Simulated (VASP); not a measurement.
# As in VASP: a series of runs, part 2 of 2

VASP 6.6.1. Earlier steps stand in the parts before.

## 4. Single point, PBE (volume scaled by 0.96)

Contents of INCAR:

```
SYSTEM = As
  ALGO = Normal
  EDIFF = 1E-7
  ENCUT = 520
  GGA = PE
  ISIF = 2
  ISMEAR = -1
  LASPH = .True.
  LCHARG = .True.
  LELF = .True.
  LREAL = .False.
  LVHAR = .True.
  LWAVE = .False.
  NBANDS = 8
  NELM = 100
  PREC = Accurate
  SIGMA = 0.05
```

Contents of KPOINTS:

```
k-points
0
Gamma
  16 16 16
  0 0 0
```

Contents of POSCAR:

```
As
1.0
   -1.6612237308      1.6612237308      1.6612237308
    1.6612237308     -1.6612237308      1.6612237308
    1.6612237308      1.6612237308     -1.6612237308
As
1
Direct
    0.0000000000      0.0000000000      0.0000000000
```

Potentials or basis: VASP PAW PBE potentials, release 64 (As).

Command:

```sh
$ cat potpaw_PBE.64/As/POTCAR > POTCAR
$ mpirun -np 1 vasp_std > vasp.out
```

OUTCAR:

```text
SYSTEM = As
   EDIFF = 1E-7
   ENCUT = 520
   GGA = PE
   ISIF = 2
   ISMEAR = -1
   LASPH = .True.
   LREAL = .False.
   NELM = 100
   PREC = Accurate

 ion  position               nearest neighbor table
   1  0.000  0.000  0.000-

  LATTYP: Found a body centered cubic cell.
 ALAT       =     3.3224474616

  Lattice vectors:

 A1 = (  -1.6612237308,   1.6612237308,   1.6612237308)
 A2 = (   1.6612237308,  -1.6612237308,   1.6612237308)
 A3 = (   1.6612237308,   1.6612237308,  -1.6612237308)

Analysis of symmetry for initial positions (statically):
=====================================================================
 Subroutine PRICEL returns:
 Original cell was already a primitive cell.

 Routine SETGRP: Setting up the symmetry group for a
 body centered cubic supercell.

 Subroutine GETGRP returns: Found 48 space group operations
 (whereof 48 operations were pure point group operations)
 out of a pool of 48 trial point group operations.

The static configuration has the point symmetry O_h .

Analysis of symmetry for dynamics (positions and initial velocities):
=====================================================================
 Subroutine PRICEL returns:
 Original cell was already a primitive cell.

 Routine SETGRP: Setting up the symmetry group for a
 body centered cubic supercell.

 Subroutine GETGRP returns: Found 48 space group operations
 (whereof 48 operations were pure point group operations)
 out of a pool of 48 trial point group operations.

The dynamic configuration has the point symmetry O_h .

 Subroutine INISYM returns: Found 48 space group operations
 (whereof 48 operations are pure point group operations),
 and found     1 'primitive' translations

----------------------------------------------------------------------------------------

                                     Primitive cell

  volume of cell :      18.3377

  direct lattice vectors                    reciprocal lattice vectors
    -1.661223731  1.661223731  1.661223731     0.000000000  0.300982938  0.300982938
     1.661223731 -1.661223731  1.661223731     0.300982938  0.000000000  0.300982938
     1.661223731  1.661223731 -1.661223731     0.300982938  0.300982938  0.000000000

  length of vectors
     2.877323904  2.877323904  2.877323904     0.425654154  0.425654154  0.425654154

  position of ions in fractional coordinates (direct lattice)
     0.000000000  0.000000000  0.000000000

  ion indices of the primitive-cell ions
   primitive index   ion index
                 1           1

----------------------------------------------------------------------------------------

 KPOINTS: k-points

Automatic generation of k-mesh.
 Grid dimensions read from file:
 generate k-points for:   16   16   16

 Generating k-lattice:

  Cartesian coordinates                     Fractional coordinates (reciprocal lattice)
     0.000000000  0.018811434  0.018811434     0.062500000  0.000000000  0.000000000
     0.018811434  0.000000000  0.018811434     0.000000000  0.062500000  0.000000000
     0.018811434  0.018811434  0.000000000     0.000000000  0.000000000  0.062500000

  Length of vectors
     0.026603385  0.026603385  0.026603385

  Shift w.r.t. Gamma in fractional coordinates (k-lattice)
     0.000000000  0.000000000  0.000000000

 Subroutine IBZKPT returns following result:
 ===========================================

 Found    145 irreducible k-points:

 Following reciprocal coordinates:
            Coordinates               Weight
  0.000000  0.000000  0.000000      1.000000
  0.062500  0.000000  0.000000     12.000000
  0.125000  0.000000  0.000000     12.000000
  0.187500  0.000000  0.000000     12.000000
  0.250000  0.000000  0.000000     12.000000
  0.312500  0.000000  0.000000     12.000000
[... 16 lines left out ...]
  0.187500  0.187500  0.000000     24.000000
  0.250000  0.187500  0.000000     48.000000
 [... further k-points ...]
   k-points           NKPTS =    145   k-points in BZ     NKDIM =    145   number of bands    NBANDS=      8
   number of dos      NEDOS =    301   number of ions     NIONS =      1
   total plane-waves  NPLWV =  13824
   dimension x,y,z NGX =    24 NGY =   24 NGZ =   24
   dimension x,y,z NGXF=    48 NGYF=   48 NGZF=   48
   ions per type =               1
   NGX,Y,Z   is equivalent  to a cutoff of  13.87, 13.87, 13.87 a.u.
   NGXF,Y,Z  is equivalent  to a cutoff of  27.73, 27.73, 27.73 a.u.
 SYSTEM =  As
   PREC   = accura    normal or accurate (medium, high low for compatibility)
   ISTART =      0    job   : 0-new  1-cont  2-samecut
   ICHARG =      2    charge: 1-file 2-atom 10-const
   ISPIN  =      1    spin polarized calculation?
   LNONCOLLINEAR =      F non collinear calculations
   LSORBIT =      F    spin-orbit coupling
   LASPH  =      T    aspherical Exc in radial PAW
   ENCUT  =  520.0 eV  38.22 Ry    6.18 a.u.   5.35  5.35  5.35*2*pi/ulx,y,z
   NELM   =    100;   NELMIN=  2; NELMDL= -5     # of ELM steps
   EDIFF  = 0.1E-06   stopping-criterion for ELM
   LREAL  =      F    real-space projection
   EDIFFG = 0.1E-05   stopping-criterion for IOM
   NSW    =      0    number of steps for IOM
   IBRION =     -1    ionic relax: 0-MD 1-quasi-New 2-CG
   NFREE  =      0    steps in history (QN), initial steepest desc. (CG)
   ISIF   =      2    stress and relaxation
   ISYM   =      2    0-nonsym 1-usesym 2-fastsym
   POTIM  = 0.5000    time-step for ionic-motion
   TEBEG  =    0.0;   TEEND  =   0.0 temperature during run
   PSTRESS=    0.0 pullay stress
   NELECT =       5.0000    total number of electrons
   NUPDOWN=      -1.0000    fix difference up-down
   EMIN   =  10.00;   EMAX   =-10.00  energy-range for DOS
   EFERMI =   0.00;   METHOD = LEGACY
   ISMEAR =    -1;   SIGMA  =   0.05  broadening in eV -4-tet -1-fermi 0-gaus
   EFERMI_NEDOS =   21; number of points for ismear=-14 and -15
   IALGO  =     38    algorithm
   IMIX   =      4    mixing-type and parameters
     AMIX     =   0.40;   BMIX     =  1.00
     AMIX_MAG =   1.60;   BMIX_MAG =  1.00
  volume/ion in A,a.u.               =      18.34       123.75
  Fermi-wavevector in a.u.,A,eV,Ry     =   1.061573  2.006083 15.332924  1.126938
  Thomas-Fermi vector in A             =   2.196994
   LORBIT       =      0    0 simple, 1 ext, 2 COOP (PROOUT), +10 PAW based schemes
   GGA     = PE    functional components
   LHFCALC =     F    Hartree Fock is set to
   AEXX    =    0.0000 exact exchange contribution
   IVDW    =     0    specifies the selected vdW correction
   LEPSILON=     F    determine dielectric tensor
   LRPA    =     F    only Hartree local field effects (RPA)
 non-spin polarized calculation
  energy-cutoff  :      520.00
  volume of cell :       18.34
 maximum number of plane-waves:       531
 NGX is ok and might be reduce to    24
   NGX = 11   NGY = 11   NGZ = 11

 number of electron       5.0000001 magnetization

 Free energy of the ion-electron system (eV)
  ---------------------------------------------------
  ext. energy  EPLUGINS =         0.00000000
  ---------------------------------------------------
  free energy    TOTEN  =        -4.22629089 eV

  energy without entropy =       -4.22123450  energy(sigma->0) =       -4.22376269

 E-fermi :   6.8155     XC(G=0): -10.9396

 val. band max:        6.8133234340   @ k =   0.3125   0.1250   0.0625
 cond. band min:       6.8372437319   @ k =   0.1250   0.1250   0.0625
 fundamental gap:      0.0239202979
 Fermi energy:         6.8154542436

 k-point     1 :       0.0000    0.0000    0.0000
  band No.  band energies     occupation
      1      -8.5035      2.00000
      2      13.1162      0.00000
      3      13.1162      0.00000
      4      13.1162      0.00000
      5      20.1154      0.00000
      6      20.1154      0.00000
      7      20.1154      0.00000
      8      22.2055      0.00000
[... 243 lines left out ...]
 k-point    24 :       0.2500    0.1875    0.0000
  band No.  band energies     occupation
      1      -4.9376      2.00000
      2       3.6068      2.00000
      3       6.4542      1.99854
      4      10.4911      0.00000
      5      16.8711      0.00000
      6      18.8344      0.00000
      7      22.4377      0.00000
      8      24.8181      0.00000

 [... further k-points ...]

------------------------ aborting loop because EDIFF is reached ----------------------------------------

  FORCE on cell =-STRESS in cart. coord.  units (eV):
  Direction    XX          YY          ZZ          XY          YZ          ZX
  --------------------------------------------------------------------------------------
  -------------------------------------------------------------------------------------
  Total        0.4040637      0.4040637      0.4040637     -0.0000000      0.0000000      0.0000000
  in kB       35.3033630     35.3033630     35.3033630     -0.0000000      0.0000000      0.0000000
  external PRESSURE =      35.3033630 kB  Pullay stress =       0.0000000 kB

 VOLUME and BASIS-vectors are now :
 -----------------------------------------------------------------------------
  energy-cutoff  :      520.00
  volume of cell :       18.34
      direct lattice vectors                 reciprocal lattice vectors
    -1.661223731  1.661223731  1.661223731     0.000000000  0.300982938  0.300982938
     1.661223731 -1.661223731  1.661223731     0.300982938  0.000000000  0.300982938
     1.661223731  1.661223731 -1.661223731     0.300982938  0.300982938  0.000000000

 POSITION                                       TOTAL-FORCE (eV/Angst)
 -----------------------------------------------------------------------------------
      0.00000      0.00000      0.00000        -0.000000      0.000000     -0.000000
 -----------------------------------------------------------------------------------
    total drift:                                0.000000      0.000000     -0.000000

  FREE ENERGIE OF THE ION-ELECTRON SYSTEM (eV)
  ---------------------------------------------------
  free  energy   TOTEN  =        -4.2262908891 eV

  energy  without entropy=       -4.2212344976  energy(sigma->0) =       -4.22376269
```

Run time: 15 s. Hardware: 1 thread of Intel Xeon 8259CL, shared host; peak memory 0.15 GiB.

Results:

```
Free energy : -4.2263 eV
Pressure    : 3.5 GPa
```

## 5. Summary

| cell | gap on the mesh (eV) | pressure (GPa) |
| --- | --- | --- |
| a = 2.897 Å, angles 109.7, 109.7, 108.9°, 1 atom | none | 1.7 |
| a = 2.917 Å, angles 110.1, 110.1, 108.3°, 1 atom | none | 0.0 |
| a = 2.877 Å, angles 109.5°, 1 atom | none | 3.5 |

Alike in all rows: task single point; level PBE; potentials or basis VASP PAW PBE potentials, release 64 (As); no spin polarisation; k mesh 16 × 16 × 16; cutoff (eV) 520; smearing fermi-dirac 0.05 eV.

Total energies depend on the potentials used, so only differences within one code and one set of settings carry meaning.
